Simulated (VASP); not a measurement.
Here is a VASP 6.6.1 calculation.

Contents of INCAR:

```
PREC     = Accurate       # precision mode
ENCUT    = 520            # plane-wave cutoff, eV
EDIFF    = 1E-6           # SCF threshold, eV
ISMEAR   = -1             # smearing method
SIGMA    = 0.05           # smearing width, eV
LREAL    = F              # projectors in reciprocal space
LASPH    = T              # aspherical terms in the spheres
NELM     = 150            # most SCF steps
ALGO     = Normal         # electronic algorithm
ISIF     = 2              # what is computed and relaxed
LWAVE    = F              # write WAVECAR
LCHARG   = F              # write CHGCAR
ISPIN    = 2              # spin polarisation
MAGMOM   = 2 2            # initial moments
LORBIT   = 11             # projections on sites
LMAXMIX  = 4              # l up to which the mixer works
GGA      = PE             # functional
NBANDS   = 20             # bands
```

KPOINTS

```
regular mesh
0
Gamma
  12 12 12
```

POSCAR

```
Co
1.0
    0.0000000000      2.5222492568      2.5222492568
    2.5222492568      0.0000000000      2.5222492568
    2.5222492568      2.5222492568      0.0000000000
Co
2
Direct
    0.0000000000      0.0000000000      0.0000000000
    0.2500000000      0.2500000000      0.2500000000
```

Potentials or basis: VASP PAW PBE potentials, release 64 (Co).

Run with:

```bash
$ cat potpaw_PBE.64/Co/POTCAR > POTCAR
$ mpirun -np 1 vasp_std > vasp.out
```

Predict the net moment.

3.43 μB per cell.

What does it give for the site moments?

Co +1.71 μB.

Predict the pressure.

1.5 GPa.

Cost: the PBE single point behind this (2 atoms in its input) took 40 s of wall time on one MPI rank of Intel Xeon 6975P-C (Granite Rapids). The host was shared, so the time is rough.
